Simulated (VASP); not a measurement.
Runs of VASP 6.6.1 on MnO. The structure is that of space group P6_3mc (No. 186), or close to it. The cells are those of the table. 

| task | level | U | cell | cutoff (eV) | gap on the mesh (eV) | pressure (GPa) | moment (μB) | largest force (eV/Å) |
| --- | --- | --- | --- | --- | --- | --- | --- | --- |
| relaxation of cell and atoms | r2SCAN+U | Mn d U = 6.0 eV | relaxed from a = 3.372, b = 3.372, c = 5.386 Å, angles 90.0, 90.0, 120.0°, 4 atoms | 600 | 0.33 | 0.0 | (a) | 0.01 |
| single point | PBEsol | - | a = 3.326, b = 3.326, c = 5.313 Å, angles 90.0, 90.0, 120.0°, 4 atoms | 520 | none | (c) | (b) | 0.72 |
| single point | PBEsol | - | a = 3.416, b = 3.416, c = 5.456 Å, angles 90.0, 90.0, 120.0°, 4 atoms | 520 | none | -3.5 | 9.99 | 0.52 |
| single point | PBEsol | - | a = 3.349, b = 3.349, c = 5.349 Å, angles 90.0, 90.0, 120.0°, 4 atoms | 520 | none | 3.9 | 9.97 | 0.66 |
| single point | PBEsol | - | a = 3.303, b = 3.303, c = 5.276 Å, angles 90.0, 90.0, 120.0°, 4 atoms | 520 | none | 9.4 | 9.84 | 0.78 |
| single point | PBEsol | - | a = 3.394, b = 3.394, c = 5.421 Å, angles 90.0, 90.0, 120.0°, 4 atoms | 520 | none | -1.3 | 9.99 | 0.56 |

Alike in all rows: potentials or basis VASP PAW PBE potentials, release 64 (Mn_pv, O); spin collinear, ferromagnetic start; k mesh 9 × 9 × 5; smearing fermi-dirac 0.05 eV.

Problem. Estimate the missing entries.

Solution. (a) 10.00; (b) 9.92; (c) 6.7.

Caveats: the PAW data sets were made with another functional, which shifts forces and pressure a little; the run started ferromagnetic, and an antiferromagnetic order may lie lower in energy; semilocal functionals often make such compounds metallic where correlation or magnetic order opens a gap, which also shifts bond lengths (at least some runs); the stress differs along the axes, from 4 to 13 GPa (at least some runs); the stress differs along the axes, from -5 to 0 GPa (at least some runs); the stress differs along the axes, from 1 to 10 GPa (at least some runs); the stress differs along the axes, from 6 to 16 GPa (at least some runs).

A gap of «none» marks levels without a gap at the run's occupations.

Wall times with 4 atoms in the input: PBEsol single point (5 runs), 1.8 to 2 min each on one MPI rank of Intel Xeon Platinum 8488C (Sapphire Rapids); r2SCAN+U cell relaxation, 2.8 h on one MPI rank of virtual AMD Turin. Launch command: `mpirun -np 1 vasp_std > vasp.out`. This isn't a like-for-like benchmark. The hosts were shared, so the times are rough.
